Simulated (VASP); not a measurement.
The system is CaCu3C2.

```
CELL_PARAMETERS angstrom
3.11572 0.00000 0.00000
0.00000 3.11572 0.00000
0.00000 0.00000 10.41526
ATOMIC_POSITIONS crystal
Ca 0.50000 0.50000 0.50000
Cu 0.00000 0.00000 0.00000
Cu 0.00000 0.00000 0.71455
Cu 0.00000 0.00000 0.28545
C 0.50000 0.50000 0.84736
C 0.50000 0.50000 0.15264
```

The cell was generated, and may not be a known phase.

| Quantity | Value |
| --- | --- |
| Program | VASP 6.6.1 |
| Task | relaxation of cell and atoms |
| Functional | PBE |
| Potentials or basis | VASP PAW PBE potentials, release 64 (Ca_sv, Cu, C) |
| Cutoff | 600 eV |
| k mesh | 6 × 6 × 2 |
| Occupations | gaussian, width 0.1 eV |
| Spin | no spin polarisation |

At the start: pressure -16.0 GPa; volume 16.85 Å³/atom.

Task: How do energy, volume and symmetry change on relaxing?

Result: Over 17 steps the energy falls by 522.9 meV/atom and the volume is 12.83 Å³/atom (-23.8 %); space group P4/mmm (No. 123, to 0.1 Å) before and after.

The path:
```tsv
step	energy change (eV)	largest force (eV/Å)	pressure (GPa)	volume (Å³)
1	0.0000	1.3615	-15.97	101.11
2	-2.0708	1.7533	-6.78	78.45
3	-2.2878	1.7227	1.46	71.58
4	-2.2881	1.7124	2.40	71.01
5	-2.5861	0.9715	4.22	70.43
6	-2.6751	1.0118	10.98	69.38
7	-2.7296	0.7788	7.28	69.86
8	-2.9379	0.6303	-0.69	75.58
9	-2.9426	0.6058	-1.73	76.58
10	-2.9916	0.4513	-0.64	76.20
11	-3.0222	0.4290	1.23	75.63
12	-3.0675	0.3331	0.06	76.55
13	-3.1089	0.1993	-1.96	78.35
14	-3.1107	0.1640	-2.32	78.71
15	-3.1353	0.1326	0.29	76.91
16	-3.1353	0.1329	0.32	76.91
17	-3.1372	0.0076	0.08	77.01
```

Final structure:
```xyz
6
Lattice="2.8848 0.0000 0.0000 0.0000 2.8848 0.0000 0.0000 0.0000 9.2538" Properties=species:S:1:pos:R:3 pbc="T T T"
Ca    1.4424    1.4424    4.6269
Cu    0.0000    0.0000    0.0000
Cu    0.0000    2.8848    6.8885
Cu    0.0000    0.0000    2.3654
C     1.4424    1.4424    7.3366
C     1.4424    1.4424    1.9172
```

Caveat: the volume moved by over 15 % at a fixed basis, so the end points are rough.

Run time: the PBE cell relaxation behind this (6 atoms in its input) took 24 min of wall time on one MPI rank of Intel Xeon Platinum 8259CL (Skylake/Cascade Lake). The command was `mpirun -np 1 vasp_std > vasp.out`. The host was shared, so the time is rough.
